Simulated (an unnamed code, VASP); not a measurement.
C: VASP beside the unnamed code

```
CELL_PARAMETERS angstrom
1.23248 0.71157 3.36094
-1.23248 0.71157 3.36094
0.00000 -1.42315 3.36094
ATOMIC_POSITIONS crystal
C 0.15601 0.15601 0.16655
C 0.84399 0.84399 0.83345
```

Change from the starting cell: mode 4 frozen in at -0.071 Å and mode 6 at -0.015 Å (largest displacements).

Alike in both runs: task single point; functional PBE; dispersion D3(BJ); k mesh 15 × 15 × 15; occupations gaussian, width 0.05 eV; no spin polarisation.

|  | VASP | unnamed code |
| --- | --- | --- |
| version | VASP 6.6.1 | unnamed code |
| potentials or method | VASP PAW PBE potentials, release 64 (C) | scalar-relativistic, plane waves, PAW |
| plane-wave cutoff (eV) | 520 | 520 |
| valence electrons in the cell | 8 | 8 |

The unnamed code gave:

```
gap on the k mesh at the Fermi level (eV)                     : 0.51
least direct gap on the mesh (eV)                             : 0.51
pressure (GPa)                                                : -0.8
traceless stress, the component that is largest in VASP (GPa) : 4.30
rms of the force components (eV/Å)                            : 1.646
```

Problem. Which values does VASP return?

Solution. gap on the k mesh at the Fermi level (eV): 0.51; least direct gap on the mesh (eV): 0.51; pressure (GPa): -0.4; traceless stress, the component that is largest in VASP (GPa): 4.61; rms of the force components (eV/Å): 1.643.

Atom by atom the forces differ by 0.006 eV/Å (rms over components).

How long it took:

- unnamed code: 5 s of wall time on 1 thread of an AMD EPYC 9R45 (Zen 5), started by `dft run input.yaml --threads 1 --pin off --max-ram 2048MiB --backend cpu --events-out ev --progress --plain --runs-dir out`.

Each time is that of a single run on a host shared with other jobs, which can slow it. A run may also have computed things that aren't shown. The unnamed code was a development build.
